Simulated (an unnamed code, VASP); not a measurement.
**Mn in VASP and in the unnamed code**

```
CELL_PARAMETERS angstrom
3.76541 0.00000 0.00000
-1.88270 3.26094 0.00000
0.00000 0.00000 2.36620
ATOMIC_POSITIONS crystal
Mn 0.00000 0.00000 0.00000
Mn 0.33333 0.66667 0.50000
Mn 0.66667 0.33333 0.50000
```

Alike in both runs: task single point; functional RPBE; k mesh 10 × 10 × 14; occupations fermi-dirac, width 0.05 eV; collinear spin.

|  | VASP | unnamed code |
| --- | --- | --- |
| version | VASP 6.6.1 | unnamed code |
| potentials or method | VASP PAW PBE potentials, release 64 (Mn_pv) | plane waves (420 eV) with PAW, scalar-relativistic |
| plane-wave cutoff (eV) | 500 | 420 |
| valence electrons in the cell | 39 | 45 |

|  | VASP | unnamed code | unnamed code less VASP |
| --- | --- | --- | --- |
| net moment per atom (μB) | 0.00 | 0.00 | 0.000 |

VASP's potentials were made for PBE, not for RPBE. VASP's potentials hold 39 valence electrons a cell and the unnamed code's 45, so a difference there can come from the potentials and not from the codes. The unnamed code's warnings: seeded moment not kept.

Cost of the runs:

- unnamed code: 16 s of wall time on 2 threads of an Intel Xeon Platinum 8559C (Emerald Rapids), started by `dft run input.yaml --threads 2 --pin off --max-ram 5120MiB --backend cpu --events-out ev --progress --plain --runs-dir out`.

Each run was timed once on a shared host, so it is rough. A run may also have computed things that aren't shown. The unnamed code was a development build.
